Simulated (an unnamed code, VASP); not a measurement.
One calculation of Sn5PbS6, two programs

Contents of INCAR:

```
SYSTEM = Sn5PbS6
PREC = Accurate ; ENCUT = 520
EDIFF = 1E-6 ; ISMEAR = 0
SIGMA = 0.02 ; LREAL = .FALSE.
LASPH = .TRUE. ; NELM = 60
ALGO = Normal ; ISIF = 2
LWAVE = .FALSE. ; LCHARG = .TRUE.
GGA = PE ; LELF = .TRUE.
LVHAR = .TRUE. ; NBANDS = 72
```

KPOINTS

```
regular mesh
0
G
  8 8 2
  0 0 0
```

File POSCAR:

```
Sn5PbS6
1.0
    4.1551002230      0.0000000000      0.0000000000
    0.0000000000      4.1551002230      0.0000000000
    0.0000000000      0.0000000000     17.6315764652
Sn Pb S
5 1 6
Direct
    0.0000000000      0.0000000000      0.6658469020
    0.5000000000      0.5000000000      0.8314159680
    0.5000000000      0.5000000000      0.1685840320
    0.0000000000      0.0000000000      0.3341530980
    0.5000000000      0.5000000000      0.5000000000
    0.0000000000      0.0000000000      0.0000000000
    0.0000000000      0.0000000000      0.8294913787
    0.5000000000      0.5000000000      0.0000000000
    0.0000000000      0.0000000000      0.1705086213
    0.5000000000      0.5000000000      0.3336355504
    0.0000000000      0.0000000000      0.5000000000
    0.5000000000      0.5000000000      0.6663644496
```

Input for the unnamed code:

```yaml
crystal:
  lattice:
    - [4.155100223, 0.0, 0.0]
    - [0.0, 4.155100223, 0.0]
    - [0.0, 0.0, 17.6315764652]
  atoms:
    - { symbol: Sn, position: [0.0, 0.0, 0.665846902] }
    - { symbol: Sn, position: [0.5, 0.5, 0.831415968] }
    - { symbol: Sn, position: [0.5, 0.5, 0.168584032] }
    - { symbol: Sn, position: [0.0, 0.0, 0.334153098] }
    - { symbol: Sn, position: [0.5, 0.5, 0.5] }
    - { symbol: Pb, position: [0.0, 0.0, 0.0] }
    - { symbol: S, position: [0.0, 0.0, 0.8294913787] }
    - { symbol: S, position: [0.5, 0.5, 0.0] }
    - { symbol: S, position: [0.0, 0.0, 0.1705086213] }
    - { symbol: S, position: [0.5, 0.5, 0.3336355504] }
    - { symbol: S, position: [0.0, 0.0, 0.5] }
    - { symbol: S, position: [0.5, 0.5, 0.6663644496] }
basis:
  ecutwfc: 420
kpoints:
  mp_grid: { grid: [8, 8, 2] }
  band_path:
    path:
      - [[0.0, 0.0, 0.0], [0.0, 0.5, 0.0], [0.5, 0.5, 0.0], [0.0, 0.0, 0.0], [0.0, 0.0, 0.5], [0.0, 0.5, 0.5], [0.5, 0.5, 0.5], [0.0, 0.0, 0.5]]
      - [[0.0, 0.5, 0.0], [0.0, 0.5, 0.5]]
      - [[0.5, 0.5, 0.0], [0.5, 0.5, 0.5]]
    npoints: 10
hamiltonian:
  xc: pbe
scf:
  occupations: { method: gaussian, width: 0.02 }
  n_extra_bands: 30
output:
  forces: true
  stress: true
  eigenvalues: true
  populations: true
  dos: { projected: true, de: 0.02, nscf_kmesh: { grid: [10, 10, 3] } }
  bader: false
  write_density: true
  write_potential: true
  elf: true
  volumetric_format: npy
```

Alike in both runs: task single point; functional PBE; k mesh 8 × 8 × 2; occupations gaussian, width 0.02 eV; no spin polarisation.

|  | VASP | unnamed code |
| --- | --- | --- |
| version | VASP 6.6.1 | unnamed code |
| potentials or method | VASP PAW PBE potentials, release 64 (Sn_d, Pb_d, S) | scalar-relativistic, plane waves, PAW |
| plane-wave cutoff (eV) | 520 | 420 |
| valence electrons in the cell | 120 | 120 |

|  | VASP | unnamed code | unnamed code less VASP |
| --- | --- | --- | --- |
| gap on the k mesh at the Fermi level (eV) | 0.25 | 0.26 | +0.002 |
| least direct gap on the mesh (eV) | 0.25 | 0.26 | +0.002 |
| pressure (GPa) | -0.1 | 0.0 | +0.06 |

Spin-orbit coupling is off throughout.

Time and hardware:

- unnamed code: 5.0 min of wall time on 1 thread of an Intel Xeon at 2.5 GHz (Skylake/Cascade Lake), started by `dft run input.yaml --threads 1 --pin off --max-ram 2560MiB --backend cpu --events-out ev --progress --plain --runs-dir out`.

Each run was timed once on a shared host, so it is rough. A time includes anything else that the run computed. The unnamed code was a development build.
